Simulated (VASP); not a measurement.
## GeS: single point with PBE+D3(BJ)

System: GeS, a slab with vacuum.

```xyz
4
Lattice="4.4908 0.0000 0.0000 0.0000 3.6904 0.0000 0.0000 0.0000 30.0000" Properties=species:S:1:pos:R:3 pbc="T T T"
Ge    0.4382    0.9226   16.2752
Ge    2.6836    2.7678   13.7248
S     2.0766    2.7678   16.0554
S    -0.1688    0.9226   13.9446
```

This cell differs from its parent crystal: strain along x +0.050, then relaxed in part.

| Quantity | Value |
| --- | --- |
| Program | VASP 6.6.1 |
| Task | single point |
| Functional | PBE |
| Dispersion | D3(BJ) |
| Potentials or basis | VASP PAW PBE potentials, release 64 (Ge_d, S) |
| Cutoff | 410 eV |
| k mesh | 6 × 8 × 1 |
| Occupations | gaussian, width 0.02 eV |
| Spin | no spin polarisation |
| Dipole correction | yes |
| Further INCAR settings | ALGO = Normal; EDIFF = 1e-06; NBANDS = 28; NELMDL = -8 |

```
Largest force              : 0.006 eV/Å
Band gap on the k mesh     : 1.82 eV (least direct gap 1.97 eV)
Dispersion energy per atom : -0.212 eV
```

Forces in eV/Å, atoms in the order of the input:
```
Ge  -0.006  0.000  0.000
Ge  -0.006  0.000  0.000
S    0.006  0.000 -0.001
S    0.006  0.000  0.001
```

Levels at points of the mesh, in eV from the valence-band top:
```
           k point  band 17  band 18  band 19  band 20  band 21  band 22  band 23  band 24
(0.00, 0.00, 0.00)    -2.82    -1.45    -1.36     0.00     1.97     2.90     3.46     4.35
(0.50, 0.00, 0.00)    -1.97    -1.97    -0.42    -0.42     2.33     2.33     3.88     3.88
(0.00, 0.50, 0.00)    -2.12    -2.12    -0.97    -0.97     2.02     2.02     2.97     2.97
(0.50, 0.50, 0.00)    -3.47    -3.47    -1.05    -1.05     3.64     3.64     4.61     4.61
```

It took 9.7 min on 1 thread of Intel Xeon 8259CL, with other jobs on the host, peak memory 0.49 GiB.

Caveat: the cell differs from its parent crystal (strain along x +0.050, then relaxed in part).
